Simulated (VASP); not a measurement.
# Si16HC16 (a cell with a defect) in VASP: further runs, part 2 of 2

VASP 6.6.1.

### 4 Single point, PBE

File INCAR:

```
PREC     = Accurate       # precision mode
ENCUT    = 520            # plane-wave cutoff, eV
EDIFF    = 1E-6           # SCF threshold, eV
ISMEAR   = -1             # smearing method
SIGMA    = 0.01           # smearing width, eV
LREAL    = Auto         
LASPH    = T              # aspherical terms in the spheres
NELM     = 120            # most SCF steps
ALGO     = Normal         # electronic algorithm
ISIF     = 2              # what is computed and relaxed
LWAVE    = F              # write WAVECAR
LCHARG   = F              # write CHGCAR
GGA      = PE             # functional
NBANDS   = 86             # bands
NELECT   = 128.0        
GGA_COMPAT= F
```

File KPOINTS:

```
regular mesh
0
Gamma
  1 1 1
```

File POSCAR:

```
Si16HC16
1.0
    6.1882622200      0.0000000600      0.0000000000
   -3.0941311600      5.3591922600      0.0000000000
    0.0000000000      0.0000000000     10.1293014700
Si C H
16 16 1
Direct
    0.3366946367      0.1642049654      0.9435695076
    0.1701247357      0.3364648817      0.4431286810
    0.0079166710      0.0118661538      0.6905738782
    0.0030467703      0.0021764474      0.1930100517
    0.3293672772      0.6550944265      0.9492159976
    0.1673953418      0.8352810970      0.4409661429
   -0.0217385735      0.5019829241      0.6894817003
   -0.0001262973      0.4984088778      0.1942602859
    0.8314456301      0.1642107443      0.9435600301
    0.6676664174      0.3313685857      0.4405324507
    0.5033666873      0.0025005578      0.6867959277
    0.4994035389     -0.0050934970      0.1925726079
    0.8360934907      0.6685039043      0.9470332212
    0.6718527905      0.8352762399      0.4409556783
    0.5275931304      0.5016612276      0.6893296661
    0.5022746105      0.4983909590      0.1942500187
    0.3461397517      0.1726224652      0.7523358864
    0.1699970851      0.3362913481      0.2546000835
    0.0042660343      0.0045661731      0.5038921011
    0.0030552586      0.0021885760      0.0027670220
    0.3245406462      0.6462931002      0.7557896290
    0.1662925903      0.8327611277      0.2523491879
    0.0001701282      0.5032862919      0.5048323436
   -0.0025555773      0.4958963723      0.0057036510
    0.8307440486      0.1727140780      0.7523302592
    0.6654999913      0.3272907324      0.2526359796
    0.5001243593     -0.0037953537      0.5019689675
    0.4971909969     -0.0095208433      0.0005599596
    0.8438306183      0.6842573977      0.7553629461
    0.6704071442      0.8327226834      0.2523444492
    0.5069183323      0.5032254561      0.5048251368
    0.5021414321      0.4958926347      0.0056611011
    0.2325911968      0.4605432808      0.7131028750
```

On the command line:

```sh
$ cat potpaw_PBE.64/Si/POTCAR potpaw_PBE.64/C/POTCAR potpaw_PBE.64/H/POTCAR > POTCAR
$ mpirun -np 1 vasp_gam > vasp.out
```

Run time: 2.2 min. Hardware: 1 thread of AMD EPYC 7R43 (Zen 3), shared host; peak memory 0.36 GiB.

It converged, with:

* Free energy: -231.3000 eV
* Largest force: 0.281 eV/Å

Forces on the atoms (eV/Å):
```
Si  -0.018  0.010 -0.012
Si  -0.001 -0.001  0.003
Si   0.001 -0.014 -0.003
Si  -0.001 -0.003 -0.002
Si   0.000 -0.057 -0.048
Si   0.003  0.002  0.007
Si   0.024  0.002 -0.007
Si   0.002  0.006 -0.003
Si   0.014  0.009 -0.012
Si  -0.001  0.007  0.007
Si   0.000 -0.004  0.001
Si   0.000  0.016  0.012
Si   0.000  0.003 -0.018
Si  -0.002  0.001  0.007
Si  -0.024  0.006 -0.005
Si  -0.003  0.007 -0.003
C   -0.004 -0.010 -0.001
C    0.002 -0.002 -0.030
C   -0.003 -0.008 -0.017
C   -0.005 -0.008 -0.008
C    0.006  0.032 -0.015
C    0.005  0.007 -0.018
C    0.006  0.002 -0.027
C    0.000  0.015 -0.009
C    0.006 -0.009 -0.007
C   -0.002  0.025 -0.008
C   -0.003  0.011 -0.015
C    0.002  0.069  0.022
C    0.006 -0.009 -0.007
C   -0.015  0.006 -0.009
C   -0.003  0.002 -0.020
C    0.009  0.013 -0.008
H   -0.002 -0.125  0.251
```

Levels at points of the mesh, in eV from the Fermi level:
| k point | band 62 | band 63 | band 64 | band 65 | band 66 | band 67 |
| --- | --- | --- | --- | --- | --- | --- |
| (0.00, 0.00, 0.00) | -0.37 | -0.29 | -0.26 | 1.34 | 1.43 | 1.78 |

Caveat: the k points lie up to 1.17 Å⁻¹ apart, too coarse for converged energies, forces and pressures; the cell carries a net charge on a neutralising background, which shifts energy and pressure; the cell is charged against a uniform background, so pressure and absolute levels hang on convention.

### 5 Single point, PBE

File INCAR:

```
PREC = Accurate
ENCUT = 520
EDIFF = 1E-6
ISMEAR = -1
SIGMA = 0.01
LREAL = Auto
LASPH = True
NELM = 120
ALGO = Normal
ISIF = 2
LWAVE = False
LCHARG = False
GGA = PE
NELECT = 130.0
NBANDS = 86
GGA_COMPAT = False
```

File KPOINTS:

```
Automatic mesh
0
Gamma
  1 1 1
```

File POSCAR:

```
Si16HC16
1.0
    6.1882622200      0.0000000600      0.0000000000
   -3.0941311600      5.3591922600      0.0000000000
    0.0000000000      0.0000000000     10.1293014700
Si C H
16 16 1
Direct
    0.3357717341      0.1771865859      0.9367355714
    0.1628451739      0.3333774762      0.4386223486
   -0.0041947929     -0.0037873244      0.6890486990
   -0.0020318885      0.0007336927      0.1867661858
    0.3357736309      0.6621184327      0.9367081262
    0.1643146913      0.8341102116      0.4385271791
   -0.0041845993      0.5032846126      0.6890790071
   -0.0020290460      0.5011234660      0.1867679628
    0.8345020300      0.1690976748      0.9363251778
    0.6645092473      0.3328415690      0.4373794198
    0.4965173713      0.0000402990      0.6841050215
    0.4984706789      0.0011839415      0.1878803791
    0.8371365455      0.6704209843      0.9428534661
    0.6645229382      0.8356078198      0.4373562198
    0.4911766287      0.4974206636      0.6892628303
    0.5055139186      0.5047057165      0.1924984665
    0.3291346725      0.1579376031      0.7437662925
    0.1665980000      0.3352469743      0.2494568858
   -0.0033997832     -0.0007978814      0.4998601350
    0.0025877268      0.0064313796     -0.0020212647
    0.3291279493      0.6747561582      0.7438253292
    0.1642963189      0.8340928583      0.2483216644
   -0.0034053923      0.5012749814      0.4998786950
    0.0025934445      0.4998598427     -0.0020185992
    0.8312761456      0.1674666455      0.7466034082
    0.6666630250      0.3333231714      0.2503257512
    0.4989028194      0.0013882633      0.4953318859
    0.4982536270      0.0009398749     -0.0010663124
    0.8221796457      0.6629506422      0.7515480729
    0.6666692552      0.8372590014      0.2503070925
    0.4967202456      0.5003308036      0.4986127637
    0.5181533596      0.5109143013      0.0099187491
    0.3253582051      0.4139080803      0.8530293057
```

On the command line:

```sh
$ cat potpaw_PBE.64/Si/POTCAR potpaw_PBE.64/C/POTCAR potpaw_PBE.64/H/POTCAR > POTCAR
$ mpirun -np 1 vasp_gam > vasp.out
```

Run time: 67 s. Hardware: 1 thread of Intel Xeon 8481C, shared host; peak memory 0.39 GiB.

It converged, with:

```
Free energy   : -212.4317 eV
Largest force : 1.834 eV/Å
```

Forces on the atoms (eV/Å):
```
Si   0.031  0.134 -0.022
Si   0.043  0.025 -0.013
Si  -0.031  0.023  0.042
Si   0.043  0.019 -0.052
Si   0.127 -0.038 -0.023
Si   0.036  0.020 -0.070
Si   0.000 -0.037  0.039
Si   0.037  0.027 -0.051
Si   0.074  0.041  0.015
Si   0.028  0.018 -0.039
Si   0.098  0.060 -0.059
Si   0.039  0.023 -0.021
Si   0.092  0.053  0.112
Si   0.030  0.013 -0.038
Si  -0.021 -0.011 -0.037
Si   0.109  0.061 -0.022
C    0.070 -0.006 -0.058
C    0.074  0.036 -0.021
C    0.035  0.004  0.025
C    0.066  0.074 -0.043
C    0.038  0.061 -0.058
C    0.040  0.020 -0.017
C    0.023  0.026  0.024
C    0.097  0.017 -0.047
C    0.037  0.022  0.010
C    0.059  0.016 -0.002
C    0.046  0.023 -0.055
C    0.045  0.019 -0.028
C   -0.099 -0.053  0.099
C    0.046  0.037  0.001
C    0.036  0.016 -0.004
C    0.229  0.133  0.073
H   -1.575 -0.875  0.341
```

Levels at points of the mesh, in eV from the Fermi level:
```csv
k point,band 61,band 62,band 63,band 64,band 65,band 66,band 67,band 68,band 69,band 70
"(0.00, 0.00, 0.00)",-1.26,-0.72,-0.65,-0.64,-0.29,1.24,1.29,1.34,1.51,1.52
```

Caveat: the k points lie up to 1.17 Å⁻¹ apart, too coarse for converged energies, forces and pressures; the cell carries a net charge on a neutralising background, which shifts energy and pressure; the cell is charged against a uniform background, so pressure and absolute levels hang on convention.
